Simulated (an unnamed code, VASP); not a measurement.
# Be3ZnSe4 in VASP and in the unnamed code

INCAR

```
  PREC = Accurate
  ENCUT = 600
  EDIFF = 1E-7
  ISMEAR = 0
  SIGMA = 0.01
  LREAL = False
  LASPH = True
  NELM = 120
  ALGO = Normal
  ISIF = 3
  LWAVE = False
  LCHARG = False
  GGA = PE
  IBRION = 2
  NSW = 80
  EDIFFG = -0.001
  GGA_COMPAT = False
  NELMIN = 4
```

The input KPOINTS:

```
regular mesh
0
Gamma
  4 4 4
```

POSCAR

```
Be3ZnSe4
1.0
    5.3199647473      0.0000000000      0.0000000000
    0.0000000000      5.3199647473      0.0000000000
    0.0000000000      0.0000000000      5.3199647473
Be Zn Se
3 1 4
Direct
    0.5000000000      0.0000000000      0.0000000000
    0.0000000000      0.0000000000      0.5000000000
    0.0000000000      0.5000000000      0.0000000000
    0.5000000000      0.5000000000      0.5000000000
    0.7627674083      0.2372325917      0.7627674083
    0.7627674083      0.7627674083      0.2372325917
    0.2372325917      0.2372325917      0.2372325917
    0.2372325917      0.7627674083      0.7627674083
```

Input for the unnamed code:

```yaml
crystal:
  lattice:
    - [5.3199647473, 0.0, 0.0]
    - [0.0, 5.3199647473, 0.0]
    - [0.0, 0.0, 5.3199647473]
  atoms:
    - { symbol: Be, position: [0.5, 0.0, 0.0] }
    - { symbol: Be, position: [0.0, 0.0, 0.5] }
    - { symbol: Be, position: [0.0, 0.5, 0.0] }
    - { symbol: Zn, position: [0.5, 0.5, 0.5] }
    - { symbol: Se, position: [0.7627674083, 0.2372325917, 0.7627674083] }
    - { symbol: Se, position: [0.7627674083, 0.7627674083, 0.2372325917] }
    - { symbol: Se, position: [0.2372325917, 0.2372325917, 0.2372325917] }
    - { symbol: Se, position: [0.2372325917, 0.7627674083, 0.7627674083] }
basis:
  ecutwfc: 420
kpoints:
  mp_grid: { grid: [4, 4, 4] }
hamiltonian:
  xc: pbe
scf:
  occupations: { method: fixed }
output:
  forces: true
  stress: true
  eigenvalues: true
  write_density: true
  write_potential: true
  elf: true
  volumetric_format: npy
relax:
  adjacent_minimum: "off"
  f_tol: 0.001
  max_steps: 60
  cell: { stress_tol: 0.01 }
```

Alike in both runs: task relaxation of cell and atoms; functional PBE; k mesh 4 × 4 × 4; no spin polarisation.

|  | VASP | unnamed code |
| --- | --- | --- |
| version | VASP 6.6.1 | unnamed code |
| potentials or method | VASP PAW PBE potentials, release 64 (Be, Zn, Se) | scalar-relativistic, plane waves, PAW |
| plane-wave cutoff (eV) | 600 | 420 |
| occupations | gaussian, width 0.01 eV | fixed |
| valence electrons in the cell | 42 | 82 |

|  | VASP | unnamed code | unnamed code less VASP |
| --- | --- | --- | --- |
| gap on the k mesh at the Fermi level, each at its own relaxed structure (eV) | 2.75 | 2.75 | +0.003 |
| relaxed volume (Å³/atom) | 18.87 | 18.82 | -0.051 |
| relaxed length of the cell vector where the two differ most in proportion (Å) | 5.325 | 5.320 | -0.0048 |

VASP's potentials hold 42 valence electrons a cell and the unnamed code's 82, so a difference there can come from the potentials and not from the codes.

Time and hardware:

- unnamed code: 10 s of wall time on 1 thread of an Intel Xeon 6975P-C (Granite Rapids), started by `dft run input.yaml --threads 1 --pin off --max-ram 2560MiB --backend cpu --events-out ev --progress --plain --runs-dir out`.

Each run was timed once on a host shared with other jobs, which can slow it. The unnamed code's time covers its whole relaxation, of 3 steps. The unnamed code was a development build. These times show the scale of the cost.
